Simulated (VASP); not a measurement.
A run of VASP 6.6.1 is set up as follows.

INCAR

```
SYSTEM = CmC
PREC = Accurate
ENCUT = 520
EDIFF = 1E-7
ISMEAR = 0
SIGMA = 0.05
LREAL = .False.
LASPH = .True.
NELM = 150
ALGO = Normal
ISIF = 2
LWAVE = .False.
LCHARG = .False.
ISPIN = 2
MAGMOM = 6.51 6.51 0 0
LORBIT = 11
LMAXMIX = 6
GGA = PE
NBANDS = 34
```

File KPOINTS:

```
Automatic mesh
0
Gamma
  8 8 10
  0 0 0
```

POSCAR

```
CmC
1.0
    4.2879397011      0.0000000000      0.0000000000
    0.0000000000      4.2879397011      0.0000000000
    0.0000000000      0.0000000000      3.5341416185
Cm C
2 2
Direct
    0.5000000000      0.0000000000      0.2906888286
    0.0000000000      0.5000000000      0.7093111714
    0.0000000000      0.0000000000      0.0000000000
    0.5000000000      0.5000000000      0.0000000000
```

Potentials or basis: VASP PAW PBE potentials, release 64 (Cm, C).

Run with:

```sh
$ cat potpaw_PBE.64/Cm/POTCAR potpaw_PBE.64/C/POTCAR > POTCAR
$ mpirun -np 1 vasp_std > vasp.out
```

Task: Predict the site moments.

Result: Cm +6.31; C -0.30 μB.

Task: Estimate the largest force.

Result: 0.121 eV/Å.

Forces on the atoms (eV/Å):
```
Cm   0.000  0.000 -0.121
Cm   0.000  0.000  0.121
C    0.000  0.000  0.000
C    0.000  0.000  0.000
```

Caveat: the magnetic or orbital state may not be the lowest.

Time and hardware: the PBE single point behind this (4 atoms in its input) needed 2.7 min of wall time on one MPI rank of Intel Xeon 6975P-C (Granite Rapids). The host was shared with other jobs, which can slow a run.
